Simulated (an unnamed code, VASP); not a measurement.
**Rb4As: VASP beside the unnamed code**

```xyz
5
Lattice="6.9531 0.0000 0.0000 0.0000 6.9531 0.0000 0.0000 0.0000 6.9531" Properties=species:S:1:pos:R:3 pbc="T T T"
Rb    3.4765    3.4765    3.4765
Rb    0.0000    3.4765    3.4765
Rb    3.4765    0.0000    3.4765
Rb    3.4765    3.4765    0.0000
As    0.0000    0.0000    0.0000
```

Alike in both runs: task relaxation of cell and atoms; functional PBE; k mesh 6 × 6 × 6; occupations gaussian, width 0.1 eV; no spin polarisation.

|  | VASP | unnamed code |
| --- | --- | --- |
| version | VASP 6.6.1 | unnamed code |
| potentials or method | VASP PAW PBE potentials, release 64 (Rb_sv, As) | scalar-relativistic, plane waves, PAW |
| plane-wave cutoff (eV) | 600 | 420 |
| valence electrons in the cell | 41 | 51 |

```tsv
	VASP	unnamed code	unnamed code less VASP
gap on the k mesh at the Fermi level, each at its own relaxed structure (eV)	none	none	-
relaxed volume (Å³/atom)	78.47	77.74	-0.735
relaxed length of the cell vector where the two differ most in proportion (Å)	7.321	7.298	-0.0229
```

A gap of «none» marks a metal or a gap that the smearing closes. VASP's potentials hold 41 valence electrons a cell and the unnamed code's 51, so a difference there can come from the potentials and not from the codes.

Noted on VASP's run: the volume moved by over 15 %.

Time and hardware:

|  | VASP | unnamed code |
| --- | --- | --- |
| wall time | not given | 54 s |
| run on | 1 core | 1 thread |
| processor | virtual AMD Turin | Arm Neoverse V2 |
| launch command | `mpirun -np 1 vasp_std > vasp.out` | `dft run input.yaml --threads 1 --pin off --max-ram 2048MiB --backend cpu --events-out ev --progress --plain --runs-dir out` |

Each time is that of a single run on a shared host, so it is rough. The unnamed code's time covers its whole relaxation, of 5 steps. The unnamed code was a development build.
